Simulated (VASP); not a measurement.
In3PdC, 5 atoms in the cell. It takes space group Pm-3m (No. 221, cubic). The conventional cell has a = 4.404 Å, b = 4.404 Å, c = 4.404 Å, α = 90.00°, β = 90.00°, γ = 90.00°. Within 2.9 Å of In (site symmetry 4/mmm) lie 2 Pd at 2.20 Å. Within 2.9 Å of Pd (site symmetry m-3m) lie 6 In at 2.20 Å. Within 4.1 Å of C (site symmetry m-3m) lie 12 In at 3.11 Å and 8 Pd at 3.81 Å. The cell was generated, and may not be a known phase.

```yaml
Program: VASP 6.6.1
Task: single point
Functional: PBE
Potentials_or_basis: VASP PAW PBE potentials, release 64 (In_d, Pd, C)
Cutoff: 520 eV
k_mesh: 4 × 4 × 4
Occupations: gaussian, width 0.1 eV
Spin: no spin polarisation
Dipole_correction: no
Further_INCAR_settings: ALGO = Normal; EDIFF = 1e-06; NBANDS = 34
```

Potentials or basis: VASP PAW PBE potentials, release 64 (In_d, Pd, C).

The run is started by

```bash
$ cat potpaw_PBE.64/In_d/POTCAR potpaw_PBE.64/Pd/POTCAR potpaw_PBE.64/C/POTCAR > POTCAR
$ mpirun -np 1 vasp_std > vasp.out
```

Hardware: 1 thread of Intel(R) Xeon(R) 6975P-C (Granite Rapids) (shared host).

Question: Estimate the wall time of this run.

Answer: Wall time 15 s on 1 thread of Intel(R) Xeon(R) 6975P-C (Granite Rapids) (shared host), peak memory 0.21 GiB. Counts: scf iterations 15, k points 10.
